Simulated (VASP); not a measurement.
Set up this calculation in VASP 6.6.1, as the native input.

```
Task                   : single point
Functional             : PBE
Potentials or basis    : VASP PAW PBE potentials, release 64 (Ga_d, S)
Cutoff                 : 500 eV
k mesh                 : 3 × 3 × 2
Occupations            : gaussian, width 0.15 eV
Spin                   : no spin polarisation
Dipole correction      : no
Further INCAR settings : ALGO = Normal; EDIFF = 1e-06; NBANDS = 41
```

The structure of Ga2S lies in POSCAR:

```
Ga2S
1.0
    4.3366633412      0.0000000000      0.0000000000
   -2.1683316706      3.7556606212      0.0000000000
    0.0000000000      0.0000000000     10.1507607985
Ga S
4 2
Direct
    0.0000000000      0.0000000000      0.2500000000
    0.0000000000      0.0000000000      0.7500000000
    0.0000000000      0.0000000000      0.0000000000
    0.0000000000      0.0000000000      0.5000000000
    0.6666666667      0.3333333333      0.2500000000
    0.3333333333      0.6666666667      0.7500000000
```

The cell was generated, and may not be a known phase.

One way to write it, as run:

INCAR

```
SYSTEM = Ga2S
PREC = Accurate
ENCUT = 500
EDIFF = 1E-6
ISMEAR = 0
SIGMA = 0.15
LREAL = .False.
LASPH = .True.
NELM = 120
ALGO = Normal
ISIF = 2
LWAVE = .False.
LCHARG = .False.
GGA = PE
NBANDS = 41
GGA_COMPAT = .False.
```

KPOINTS

```
Automatic mesh
0
Gamma
  3 3 2
  0 0 0
```

Potentials or basis: VASP PAW PBE potentials, release 64 (Ga_d, S).

The run is started by

```console
$ cat potpaw_PBE.64/Ga_d/POTCAR potpaw_PBE.64/S/POTCAR > POTCAR
$ mpirun -np 1 vasp_std > vasp.out
```

It gave:

```
Pressure               : -0.1 GPa
Band gap on the k mesh : zero (bands 32 and 33 overlap by 0.45 eV)
```

Caveat: the k points lie up to 0.56 Å⁻¹ apart.

Run time: 47 s on 1 thread of Intel Xeon 8481C, on a shared host, peak memory 0.27 GiB.
